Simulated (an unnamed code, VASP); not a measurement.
## MnPt2: VASP beside the unnamed code

POSCAR

```
MnPt2
1.0
    2.8584044518      0.0000000000      0.0000000000
   -1.4292022259      2.4754508696      0.0000000000
    0.0000000000      0.0000000000      6.5325040000
Pt Mn
2 1
Direct
    0.6666666667      0.3333333333      0.3162060000
    0.3333333333      0.6666666667      0.6837940000
    0.0000000000      0.0000000000      0.0000000000
```

The input INCAR.step1:

```
ALGO = Normal ; EDIFF = 1E-5
ENCUT = 440 ; GGA = PE
GGA_COMPAT = F ; ISIF = 2
ISMEAR = -1 ; ISPIN = 2
KPAR = 4 ; LASPH = T
LCHARG = F ; LMAXMIX = 4
LORBIT = 11 ; LREAL = F
LWAVE = T ; MAGMOM = 0 0 4
NBANDS = 28 ; NELM = 200
PREC = Accurate ; SIGMA = 0.05
```

The input INCAR.step2:

```
AEXX = 0.25 ; ALGO = Normal
EDIFF = 1E-6 ; ENCUT = 440
GGA_COMPAT = F ; ISIF = 2
ISMEAR = -1 ; ISPIN = 2
ISTART = 1 ; KPAR = 4
LASPH = T ; LCHARG = F
LHFCALC = T ; LMAXMIX = 4
LMIXTAU = T ; LORBIT = 11
LREAL = F ; LWAVE = F
MAGMOM = 0 0 4 ; METAGGA = R2SCAN
NBANDS = 28 ; NELM = 200
PREC = Accurate ; PRECFOCK = Normal
SIGMA = 0.05
```

KPOINTS

```
k-points
0
Gamma
  6 6 2
```

File input:

```
crystal:
  lattice:
    - [2.8584044518, 0.0, 0.0]
    - [-1.4292022259, 2.4754508696, 0.0]
    - [0.0, 0.0, 6.532504]
  atoms:
    - { symbol: Pt, position: [0.6666666667, 0.3333333333, 0.316206] }
    - { symbol: Pt, position: [0.3333333333, 0.6666666667, 0.683794] }
    - { symbol: Mn, position: [0.0, 0.0, 0.0], spin: 4.0 }
hamiltonian:
  xc: r2scan0
  pseudopotentials: { kind: paw }
magnetization:
  spin_polarized: true
kpoints:
  mp_grid: { grid: [6, 6, 2] }
scf:
  occupations: { method: fermi_dirac, width: 0.05 }
output:
  forces: true
  stress: true
  eigenvalues: true
  write_density: true
  write_potential: true
  elf: true
  volumetric_format: npy
```

Alike in both runs: task single point; functional r2SCAN0; k mesh 6 × 6 × 2; occupations fermi-dirac, width 0.05 eV; collinear spin.

|  | VASP | unnamed code |
| --- | --- | --- |
| version | VASP 6.6.1 | unnamed code |
| potentials or method | VASP PAW PBE potentials, release 64 (Pt, Mn_pv) | unnamed-code PAW |
| plane-wave cutoff (eV) | 440 | 500 |
| valence electrons in the cell | 33 | 51 |

|  | VASP | unnamed code | unnamed code less VASP |
| --- | --- | --- | --- |
| gap on the k mesh at the Fermi level (eV) | none | none | - |
| pressure (GPa) | -3.4 | -3.7 | -0.27 |
| traceless stress, the component that is largest in VASP (GPa) | 2.68 | 2.59 | -0.085 |
| rms of the force components (eV/Å) | 0.086 | 0.081 | -0.0059 |
| net moment per atom (μB) | 1.63 | 1.63 | 0.000 |
| size of the moment on the site where the two differ most (μB) | 0.26 | 0.32 | +0.063 |

VASP's potentials were made for PBE, not for r2SCAN0. Site moments also hang on the region over which each program counts them. Atom by atom the forces differ by 0.006 eV/Å (rms over components). A gap of «none» marks a metal or a gap that the smearing closes. With one functional, cell and mesh, what is left measures potentials, basis and numerics. VASP's potentials hold 33 valence electrons a cell and the unnamed code's 51, so a difference there can come from the potentials and not from the codes.

The k mesh is coarse, so the values compare programs but aren't converged. Spin-orbit coupling is off throughout. Noted on the unnamed code's run: the magnetic or orbital state may not be the lowest.

How long it took:

- unnamed code: 27 s of wall time on 1 NVIDIA H100 GPU, with 2 threads of an AMD EPYC 7R13 (Zen 3).

Each run was timed once on a shared host, so it is rough. A time includes anything else that the run computed. The unnamed code was a development build.
